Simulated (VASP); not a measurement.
Runs of VASP 6.6.1 on NaH. The structure is that of space group Fm-3m (No. 225), or close to it. The cells are those of the table. 

```csv
task,cell,gap on the mesh (eV),pressure (GPa)
relaxation of cell and atoms,"relaxed from a = 3.451 Å, angles 60.0°, 2 atoms",4.41,0.0
single point,"a = 3.234 Å, angles 60.0°, 2 atoms",4.75,5.0
single point,"a = 3.424 Å, angles 60.0°, 2 atoms",(b),-0.1
single point,"a = 3.760 Å, angles 60.0°, 2 atoms",(a),-2.0
relaxation of cell and atoms,"relaxed to -2 GPa from a = 3.451 Å, angles 60.0°, 2 atoms",2.90,-2.0
```

Alike in all rows: level revPBE+D4; potentials or basis VASP PAW PBE potentials, release 64 (Na_pv, H); no spin polarisation; k mesh 7 × 7 × 7; cutoff (eV) 500; smearing gaussian 0.01 eV.

Problem. Estimate the missing entries.

Solution. (a) 3.85; (b) 4.40.

Caveats: the PAW data sets were made with another functional, which shifts forces and pressure a little; an odd mesh through Γ misses points on the zone boundary, where band edges can lie; the cell stands under pressure (at least some runs); the cell is relaxed towards a set pressure, so the run minimises the enthalpy, not the energy (at least some runs); the dispersion term is far too large for a dense solid, which distorts pressure and volume (at least some runs).

Wall-clock times with 2 atoms in the input: revPBE+D4 single point (3 runs), 5.4 to 8.9 s each; revPBE+D4 cell relaxation (2 runs), 24 to 63 s each. They ran on one MPI rank of Intel Xeon Platinum 8259CL (Skylake/Cascade Lake). Launch command: `mpirun -np 1 vasp_std > vasp.out`. This isn't a like-for-like benchmark. The hosts were shared with other jobs, which can slow a run.
